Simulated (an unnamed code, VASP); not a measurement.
Two plane-wave programs on Cd2TeO3

```
Cd Te O
1.0
     4.33046    0.00000    0.00000
    -2.16523    3.75029    0.00000
     0.00000    0.00000    6.45179
Cd Te O
2 1 3
Direct
  0.33333 0.66667 0.50000
  0.66667 0.33333 0.50000
  0.00000 0.00000 0.00000
  0.50000 0.00000 0.00000
  0.00000 0.50000 0.00000
  0.50000 0.50000 0.00000
```

Alike in both runs: task relaxation of cell and atoms; functional PBE; k mesh 6 × 6 × 4; occupations gaussian, width 0.1 eV; no spin polarisation.

|  | VASP | unnamed code |
| --- | --- | --- |
| version | VASP 6.6.1 | unnamed code |
| potentials or method | VASP PAW PBE potentials, release 64 (Cd, Te, O), cutoff 600 eV | scalar-relativistic, plane waves, PAW |
| valence electrons in the cell | 48 | 74 |

```csv
,VASP,unnamed code,unnamed code less VASP
"gap on the k mesh at the Fermi level, each at its own relaxed structure (eV)",none,none,-
relaxed volume (Å³/atom),14.80,15.14,+0.334
relaxed length of the cell vector where the two differ most in proportion (Å),5.560,5.670,+0.1098
```

A gap of «none» marks a metal or a gap that the smearing closes. VASP's potentials hold 48 valence electrons a cell and the unnamed code's 74, so a difference there can come from the potentials and not from the codes.

Neither program's run includes spin-orbit coupling. Noted on VASP's run: the volume moved by over 15 %.

How long it took:

|  | VASP | unnamed code |
| --- | --- | --- |
| wall time | not given | 162 s |
| run on | 1 core | 1 thread |
| processor | AMD EPYC 7R13 | Intel Xeon at 2.7 GHz |
| launch command | `mpirun -np 1 vasp_std > vasp.out` | `dft run input.yaml --threads 1 --pin off --max-ram 2560MiB --backend cpu --events-out ev --progress --plain --runs-dir out` |

Each run was timed once on a host shared with other jobs, which can slow it. The unnamed code's time covers its whole relaxation, of 21 steps. The unnamed code was a development build.
